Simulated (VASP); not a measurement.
# Pt (Fm-3m) in VASP: single point with HSE06

Aim: the single point of Pt with HSE06.

Program: VASP 6.6.1. These are calculated values, not measurements. Logs are shortened: lines on timing, memory, paths and dates and some standing lists are left out, and cuts for length are marked.

## Step 1: The cell of the first run

The structure is cubic, space group Fm-3m (No. 225). Conventional cell: a = 4.120 Å, b = 4.120 Å, c = 4.120 Å, α = 90.00°, β = 90.00°, γ = 90.00°. Within 3.8 Å of Pt (site symmetry m-3m) lie 12 Pt at 2.91 Å.

## Step 2: Single point, HSE06

Contents of POSCAR:

```
Pt
1.0
    0.0000000000      2.0600920000      2.0600920000
    2.0600920000      0.0000000000      2.0600920000
    2.0600920000      2.0600920000      0.0000000000
Pt
1
Direct
    0.0000000000      0.0000000000      0.0000000000
```

Contents of INCAR.step1:

```
SYSTEM = Pt
ALGO = Normal
EDIFF = 1E-5
ENCUT = 400
GGA = PE
GGA_COMPAT = .FALSE.
ISIF = 2
ISMEAR = -1
LASPH = .TRUE.
LREAL = .FALSE.
LWAVE = .TRUE.
NBANDS = 11
NELM = 120
PREC = Accurate
SIGMA = 0.0256
```

Contents of INCAR.step2:

```
SYSTEM = Pt
ALGO = Normal
EDIFF = 1E-6
ENCUT = 400
GGA = PE
GGA_COMPAT = .FALSE.
HFSCREEN = 0.2079
ISIF = 2
ISMEAR = -1
ISTART = 1
LASPH = .TRUE.
LCHARG = .TRUE.
LELF = .TRUE.
LHFCALC = .TRUE.
LREAL = .FALSE.
LVHAR = .TRUE.
LWAVE = .FALSE.
NBANDS = 11
NELM = 120
PREC = Accurate
PRECFOCK = Normal
SIGMA = 0.0256
```

Contents of KPOINTS:

```
k-points
0
G
  5 5 5
  0 0 0
```

Potentials or basis: VASP PAW PBE potentials, release 64 (Pt).

The run is started by

```console
> cat potpaw_PBE.64/Pt/POTCAR > POTCAR
> cp INCAR.step1 INCAR
> mpirun -np 1 vasp_std > vasp.out
> cp INCAR.step2 INCAR
> mpirun -np 1 vasp_std > vasp.out
```

OUTCAR:

```text
SYSTEM = Pt
   EDIFF = 1E-6
   ENCUT = 400
   GGA = PE
   HFSCREEN = 0.2079
   ISIF = 2
   ISMEAR = -1
   ISTART = 1
   LASPH = .TRUE.
   LHFCALC = .TRUE.
   LREAL = .FALSE.
   NELM = 120
   PREC = Accurate
   PRECFOCK = Normal

 ion  position               nearest neighbor table
   1  0.000  0.000  0.000-

  LATTYP: Found a face centered cubic cell.
 ALAT       =     4.1201840000

  Lattice vectors:

 A1 = (   0.0000000000,   2.0600920000,   2.0600920000)
 A2 = (   2.0600920000,   0.0000000000,   2.0600920000)
 A3 = (   2.0600920000,   2.0600920000,   0.0000000000)

Analysis of symmetry for initial positions (statically):
=====================================================================
 Subroutine PRICEL returns:
 Original cell was already a primitive cell.

 Routine SETGRP: Setting up the symmetry group for a
 face centered cubic supercell.

 Subroutine GETGRP returns: Found 48 space group operations
 (whereof 48 operations were pure point group operations)
 out of a pool of 48 trial point group operations.

The static configuration has the point symmetry O_h .

Analysis of symmetry for dynamics (positions and initial velocities):
=====================================================================
 Subroutine PRICEL returns:
 Original cell was already a primitive cell.

 Routine SETGRP: Setting up the symmetry group for a
 face centered cubic supercell.

 Subroutine GETGRP returns: Found 48 space group operations
 (whereof 48 operations were pure point group operations)
 out of a pool of 48 trial point group operations.

The dynamic configuration has the point symmetry O_h .

 Subroutine INISYM returns: Found 48 space group operations
 (whereof 48 operations are pure point group operations),
 and found     1 'primitive' translations

----------------------------------------------------------------------------------------

                                     Primitive cell

  volume of cell :      17.4860

  direct lattice vectors                    reciprocal lattice vectors
     0.000000000  2.060092000  2.060092000    -0.242707607  0.242707607  0.242707607
     2.060092000  0.000000000  2.060092000     0.242707607 -0.242707607  0.242707607
     2.060092000  2.060092000  0.000000000     0.242707607  0.242707607 -0.242707607

  length of vectors
     2.913410046  2.913410046  2.913410046     0.420381907  0.420381907  0.420381907

  position of ions in fractional coordinates (direct lattice)
     0.000000000  0.000000000  0.000000000

  ion indices of the primitive-cell ions
   primitive index   ion index
                 1           1

----------------------------------------------------------------------------------------

 KPOINTS: k-points

Automatic generation of k-mesh.
 Grid dimensions read from file:
 generate k-points for:    5    5    5

 Generating k-lattice:

  Cartesian coordinates                     Fractional coordinates (reciprocal lattice)
    -0.048541521  0.048541521  0.048541521     0.200000000  0.000000000  0.000000000
     0.048541521 -0.048541521  0.048541521     0.000000000  0.200000000  0.000000000
     0.048541521  0.048541521 -0.048541521     0.000000000  0.000000000  0.200000000

  Length of vectors
     0.084076381  0.084076381  0.084076381

  Shift w.r.t. Gamma in fractional coordinates (k-lattice)
     0.000000000  0.000000000  0.000000000

 Subroutine IBZKPT returns following result:
 ===========================================

 Found     10 irreducible k-points:

 Following reciprocal coordinates:
            Coordinates               Weight
  0.000000  0.000000  0.000000      1.000000
  0.200000  0.000000  0.000000      8.000000
  0.400000  0.000000  0.000000      8.000000
  0.200000  0.200000  0.000000      6.000000
  0.400000  0.200000  0.000000     24.000000
 -0.400000  0.200000  0.000000     24.000000
 -0.200000  0.200000  0.000000     12.000000
  0.400000  0.400000  0.000000      6.000000
 -0.400000  0.400000  0.000000     12.000000
 -0.400000  0.400000  0.200000     24.000000
   k-points           NKPTS =     10   k-points in BZ     NKDIM =    125   number of bands    NBANDS=     11
   number of dos      NEDOS =    301   number of ions     NIONS =      1
   total plane-waves  NPLWV =   8000
   dimension x,y,z NGX =    20 NGY =   20 NGZ =   20
   dimension x,y,z NGXF=    40 NGYF=   40 NGZF=   40
   ions per type =               1
   NGX,Y,Z   is equivalent  to a cutoff of  11.41, 11.41, 11.41 a.u.
   NGXF,Y,Z  is equivalent  to a cutoff of  22.82, 22.82, 22.82 a.u.
 SYSTEM =  Pt
   PREC   = accura    normal or accurate (medium, high low for compatibility)
   ISTART =      1    job   : 0-new  1-cont  2-samecut
   ICHARG =      0    charge: 1-file 2-atom 10-const
   ISPIN  =      1    spin polarized calculation?
   LNONCOLLINEAR =      F non collinear calculations
   LSORBIT =      F    spin-orbit coupling
   LASPH  =      T    aspherical Exc in radial PAW
   ENCUT  =  400.0 eV  29.40 Ry    5.42 a.u.   4.75  4.75  4.75*2*pi/ulx,y,z
   NELM   =    120;   NELMIN=  2; NELMDL=  0     # of ELM steps
   EDIFF  = 0.1E-05   stopping-criterion for ELM
   LREAL  =      F    real-space projection
   EDIFFG = 0.1E-04   stopping-criterion for IOM
   NSW    =      0    number of steps for IOM
   IBRION =     -1    ionic relax: 0-MD 1-quasi-New 2-CG
   NFREE  =      0    steps in history (QN), initial steepest desc. (CG)
   ISIF   =      2    stress and relaxation
   ISYM   =      3    0-nonsym 1-usesym 2-fastsym
   POTIM  = 0.5000    time-step for ionic-motion
   TEBEG  =    0.0;   TEEND  =   0.0 temperature during run
   PSTRESS=    0.0 pullay stress
   NELECT =      10.0000    total number of electrons
   NUPDOWN=      -1.0000    fix difference up-down
   EMIN   =  10.00;   EMAX   =-10.00  energy-range for DOS
   EFERMI =   0.00;   METHOD = LEGACY
   ISMEAR =    -1;   SIGMA  =   0.03  broadening in eV -4-tet -1-fermi 0-gaus
   EFERMI_NEDOS =   21; number of points for ismear=-14 and -15
   IALGO  =     38    algorithm
   IMIX   =      1    mixing-type and parameters
     AMIX     =   0.40;   BMIX     =  1.00
     AMIX_MAG =   1.60;   BMIX_MAG =  1.00
  volume/ion in A,a.u.               =      17.49       118.00
  Fermi-wavevector in a.u.,A,eV,Ry     =   1.358871  2.567894 25.123570  1.846530
  Thomas-Fermi vector in A             =   2.485667
   LORBIT       =      0    0 simple, 1 ext, 2 COOP (PROOUT), +10 PAW based schemes
   GGA     = PE    functional components
   LHFCALC =     T    Hartree Fock is set to
   PRECFOCK=normal    Normal, Fast or Accurate (Low or Medium for compatibility)
   ENCUT4O =  -1.0   cutoff for four orbital integrals eV
   NKREDX  =     1    reduce k-point grid by
   NKREDY  =     1    reduce k-point grid by
   NKREDZ  =     1    reduce k-point grid by
   AEXX    =    0.2500 exact exchange contribution
   HFSCREEN=    0.2079 screening length (either q_TF or 0.3 A-1)
   HFSCREENC=   0.2079 screening length for correlation (either q_TF or 0.3 A-1)
   ENCUTFOCK=  -1.0 apply spherical cutoff to Coloumb kernel
   IVDW    =     0    specifies the selected vdW correction
   LEPSILON=     F    determine dielectric tensor
   LRPA    =     F    only Hartree local field effects (RPA)
 non-spin polarized calculation
  energy-cutoff  :      400.00
  volume of cell :       17.49
 maximum number of plane-waves:       331
  NGX = 16; NGY = 16; NGZ = 16

 number of electron      10.0000003 magnetization

 Free energy of the ion-electron system (eV)
  ---------------------------------------------------
  ext. energy  EPLUGINS =         0.00000000
  ---------------------------------------------------
  free energy    TOTEN  =        -6.44766262 eV

  energy without entropy =       -6.44272176  energy(sigma->0) =       -6.44519219

 E-fermi :   8.0131     XC(G=0): -10.2844

 val. band max:        7.9440468345   @ k =  -0.4000   0.4000   0.2000
 cond. band min:       8.0468520292   @ k =   0.4000   0.4000   0.0000
 fundamental gap:      0.1028051947
 Fermi energy:         8.0130576028

 k-point     1 :       0.0000    0.0000    0.0000
  band No.  band energies     occupation
      1      -1.1758      2.00000
      2       4.6435      2.00000
      3       4.6435      2.00000
      4       4.6435      2.00000
      5       6.2683      2.00000
      6       6.2683      2.00000
      7      24.2683      0.00000
      8      28.6386      0.00000
      9      28.6386      0.00000
     10      28.6386      0.00000
     11      33.3772      0.00000

 k-point     2 :       0.2000    0.0000    0.0000
  band No.  band energies     occupation
      1       0.2380      2.00000
      2       4.3677      2.00000
      3       4.9540      2.00000
      4       4.9540      2.00000
      5       6.3355      2.00000
      6       6.3355      2.00000
      7      23.5753      0.00000
      8      25.6282      0.00000
      9      30.2985      0.00000
     10      30.2985      0.00000
     11      32.2100      0.00000

 k-point     3 :       0.4000    0.0000    0.0000
  band No.  band energies     occupation
      1       1.5411      2.00000
      2       4.5719      2.00000
      3       4.5719      2.00000
      4       6.8726      2.00000
      5       7.6473      2.00000
      6       7.6473      2.00000
      7      16.1784      0.00000
      8      24.1248      0.00000
      9      28.3190      0.00000
     10      28.3190      0.00000
     11      34.9450      0.00000
[... 71 lines left out ...]
 k-point     9 :      -0.4000    0.4000    0.0000
  band No.  band energies     occupation
      1       2.2125      2.00000
      2       2.8221      2.00000
      3       6.2371      2.00000
      4       6.9098      2.00000
      5       8.2013      0.00128
      6      13.9989      0.00000
      7      15.2693      0.00000
      8      18.5461      0.00000
      9      22.1348      0.00000
     10      28.5951      0.00000
     11      33.0312      0.00000

 k-point    10 :      -0.4000    0.4000    0.2000
  band No.  band energies     occupation
      1       3.0245      2.00000
      2       3.4723      2.00000
      3       4.3114      2.00000
      4       6.4217      2.00000
      5       7.9440      1.87355
      6      12.5206      0.00000
      7      17.6442      0.00000
      8      18.8803      0.00000
      9      21.9893      0.00000
     10      31.2485      0.00000
     11      31.9175      0.00000

------------------------ aborting loop because EDIFF is reached ----------------------------------------

  FORCE on cell =-STRESS in cart. coord.  units (eV):
  Direction    XX          YY          ZZ          XY          YZ          ZX
  --------------------------------------------------------------------------------------
  -------------------------------------------------------------------------------------
  Total       -2.3516228     -2.3516228     -2.3516228      0.0000000      0.0000000     -0.0000000
  in kB     -215.4707877   -215.4707877   -215.4707877      0.0000000      0.0000000     -0.0000000
  external PRESSURE =    -215.4707877 kB  Pullay stress =       0.0000000 kB

 VOLUME and BASIS-vectors are now :
 -----------------------------------------------------------------------------
  energy-cutoff  :      400.00
  volume of cell :       17.49
      direct lattice vectors                 reciprocal lattice vectors
     0.000000000  2.060092000  2.060092000    -0.242707607  0.242707607  0.242707607
     2.060092000  0.000000000  2.060092000     0.242707607 -0.242707607  0.242707607
     2.060092000  2.060092000  0.000000000     0.242707607  0.242707607 -0.242707607

 POSITION                                       TOTAL-FORCE (eV/Angst)
 -----------------------------------------------------------------------------------
      0.00000      0.00000      0.00000        -0.000000     -0.000000     -0.000000
 -----------------------------------------------------------------------------------
    total drift:                                0.000000     -0.000000      0.000000

  FREE ENERGIE OF THE ION-ELECTRON SYSTEM (eV)
  ---------------------------------------------------
  free  energy   TOTEN  =        -6.4476626178 eV

  energy  without entropy=       -6.4427217592  energy(sigma->0) =       -6.44519219
```

It took 3 min on 1 thread of Intel Xeon 8481C, shared host; peak memory 0.23 GiB.

Results:

* Free energy: -6.4477 eV
* Pressure: -21.5 GPa
* Band gap on the k mesh: zero (bands 5 and 6 overlap by 1.93 eV)

Levels at points of the mesh, in eV from the Fermi level:
| k point | band 1 | band 2 | band 3 | band 4 | band 5 | band 6 | band 7 | band 8 | band 9 | band 10 |
| --- | --- | --- | --- | --- | --- | --- | --- | --- | --- | --- |
| (0.00, 0.00, 0.00) | -9.19 | -3.37 | -3.37 | -3.37 | -1.74 | -1.74 | 16.26 | 20.63 | 20.63 | 20.63 |

Caveat: the k points lie up to 0.53 Å⁻¹ apart, too coarse for converged energies and pressures of a metal; the PAW data sets were made with another functional, which shifts forces and pressure a little; spin-orbit coupling is left out, which moves the levels of the heavy elements.

The gap in the log of VASP goes by the Fermi energy; the results here count the filled bands.